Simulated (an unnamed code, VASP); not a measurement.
**Two plane-wave programs on Nb16H**

```
Nb H
1.0
     6.60000    0.00000    0.00000
     0.00000    6.60000    0.00000
     0.00000    0.00000    6.60000
Nb H
16 1
Direct
  0.99459 0.00086 0.99396
  0.50008 0.00078 0.99946
  0.00179 0.50076 0.00050
  0.99453 0.00086 0.50693
  0.25578 0.25749 0.25044
  0.50244 0.50090 0.00053
  0.50011 0.00079 0.50138
  0.75007 0.25183 0.25040
  0.00173 0.50076 0.50034
  0.25559 0.74430 0.25044
  0.24850 0.25070 0.75040
  0.50247 0.50090 0.50028
  0.75015 0.74981 0.25041
  0.74774 0.25054 0.75045
  0.24836 0.75094 0.75038
  0.74781 0.75102 0.75045
  0.12535 0.00103 0.25046
```

Alike in both runs: functional PBE; k mesh 3 × 3 × 3; occupations fermi-dirac, width 0.05 eV; no spin polarisation.

The unnamed code relaxed the structure, and its values are those at the end. VASP's run is a single point on that final structure, the one shown.

|  | VASP | unnamed code |
| --- | --- | --- |
| version | VASP 6.6.1 | unnamed code |
| potentials or method | VASP PAW PBE potentials, release 64 (Nb_sv, H) | scalar-relativistic, plane waves, PAW |
| plane-wave cutoff (eV) | 520 | 420 |
| valence electrons in the cell | 209 | 209 |

|  | VASP | unnamed code | unnamed code less VASP |
| --- | --- | --- | --- |
| rms of the force components (eV/Å) | 0.003 | 0.004 | +0.0002 |

Cost of the runs:

- unnamed code: 33 s of wall time on 4 threads of an Intel Xeon Platinum 8488C (Sapphire Rapids), started by `dft run input.yaml --threads 4 --pin off --max-ram 10240MiB --backend cpu --events-out ev --progress --plain --runs-dir out`.

Each run was timed once on a host shared with other jobs, which can slow it. The unnamed code's time covers its whole relaxation, of 5 steps. The unnamed code was a development build. These times show the scale of the cost.
